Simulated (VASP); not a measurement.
Input of a VASP 6.6.1 run:

The input INCAR:

```
SYSTEM = La16HO24
ALGO = Normal
EDIFF = 1E-7
ENCUT = 520
GGA = PE
ISIF = 2
ISMEAR = -1
LASPH = .TRUE.
LCHARG = .FALSE.
LREAL = Auto
LWAVE = .FALSE.
NBANDS = 186
NELECT = 320.0
NELM = 80
PREC = Accurate
SIGMA = 0.01
```

The input KPOINTS:

```
Automatic mesh
0
Gamma
  1 1 1
  0.25 0.25 0.25
```

POSCAR

```
La16HO24
1.0
    7.8811453700     -0.0000000600      0.0000000000
   -3.9405726400      6.8252721300      0.0000000000
    0.0000000000      0.0000000000     12.3757188400
La O H
16 24 1
Direct
    0.3125339282      0.1502515943      0.3982307665
    0.1806247728      0.3324141467      0.1282565498
    0.3401572481      0.1639755894      0.8756385904
    0.1697167395      0.3362966291      0.6272358883
    0.3393079894      0.6632796369      0.3772496014
    0.1814572856      0.8445592939      0.1285801674
    0.3413645000      0.6642573269      0.8800722722
    0.1695892059      0.8281149678      0.6273125707
    0.8363309163      0.1605136073      0.3766534341
    0.6939712514      0.3442777074      0.1011654366
    0.8443517436      0.1635467465      0.8747971847
    0.6718408725      0.3333943317      0.6252119251
    0.8364056609      0.6635021965      0.3764628997
    0.6746337541      0.8352597423      0.1252903383
    0.8436500150      0.6678025380      0.8747141996
    0.6683835982      0.8315388650      0.6243850640
    0.3673038722      0.1784299584      0.1879486784
    0.1682624392      0.3289310620      0.3280293494
    0.0247940723      0.0089948064      0.0044705282
    0.3358458037      0.1622194689      0.6727806366
    0.1740513780      0.3345661487      0.8226028832
   -0.0025340135     -0.0070461660      0.4949836110
    0.3415240478      0.6651796345      0.1785670011
    0.1683683604      0.8328879643      0.3277055703
    0.0085271227      0.4985949184     -0.0006181459
    0.3386385425      0.6639757264      0.6783801498
    0.1736654580      0.8330341856      0.8230623313
   -0.0113603420      0.4899281575      0.4984332692
    0.8443145495      0.1687781862      0.1766737778
    0.6523973198      0.3224574782      0.3199470715
    0.5090393108      0.0038722310      0.0016416824
    0.8396458524      0.1628197425      0.6778226064
    0.6742498016      0.3338709427      0.8259123476
    0.5039804049     -0.0042707410      0.5010908926
    0.8443419441      0.6639511164      0.1758604109
    0.6712013079      0.8321095382      0.3227009317
    0.5082834841      0.4972680892      0.0002975989
    0.8393753020      0.6650652112      0.6782167653
    0.6726433691      0.8330520647      0.8252597794
    0.5044225541      0.4977917313      0.5006329798
   -0.4610558685      0.2650426148      0.2645022113
```

Potentials or basis: VASP PAW PBE potentials, release 64 (La, O, H).

Launch:

```sh
$ cat potpaw_PBE.64/La/POTCAR potpaw_PBE.64/O/POTCAR potpaw_PBE.64/H/POTCAR > POTCAR
$ mpirun -np 1 vasp_std > vasp.out
```

Predict the largest force.

0.167 eV/Å.

Forces in eV/Å, atoms in the order of the input:
```
La  -0.106  0.046 -0.011
La   0.127 -0.061  0.014
La  -0.134  0.074 -0.012
La   0.128 -0.076  0.011
La  -0.122  0.083  0.000
La   0.132 -0.081  0.011
La  -0.119  0.060 -0.015
La   0.134 -0.080  0.031
La  -0.116  0.056  0.001
La   0.097 -0.054  0.005
La  -0.135  0.077 -0.011
La   0.139 -0.076  0.015
La  -0.107  0.072 -0.017
La   0.134 -0.079 -0.001
La  -0.135  0.079 -0.019
La   0.118 -0.061  0.016
O   -0.103  0.049  0.018
O    0.119 -0.064  0.010
O    0.009 -0.001  0.003
O   -0.133  0.081 -0.006
O    0.123 -0.079  0.002
O   -0.012  0.009  0.007
O   -0.135  0.087 -0.006
O    0.109 -0.070 -0.001
O    0.003  0.002 -0.002
O   -0.120  0.068 -0.011
O    0.129 -0.076  0.003
O   -0.007  0.001 -0.008
O   -0.131  0.070 -0.015
O    0.159 -0.017  0.050
O    0.004 -0.012 -0.007
O   -0.120  0.076  0.002
O    0.130 -0.080  0.003
O   -0.013  0.008 -0.013
O   -0.118  0.072  0.010
O    0.115 -0.085 -0.004
O    0.011 -0.002  0.015
O   -0.128  0.076 -0.006
O    0.127 -0.069  0.004
O   -0.008  0.009  0.004
H   -0.048 -0.031 -0.068
```

Caveat: the cell carries a net charge on a neutralising background, which shifts energy and pressure.

Run time: the PBE single point behind this (41 atoms in its input) took 63 min of wall time on one MPI rank of Intel Xeon Platinum 8259CL (Skylake/Cascade Lake). The host was shared with other jobs, which can slow a run.
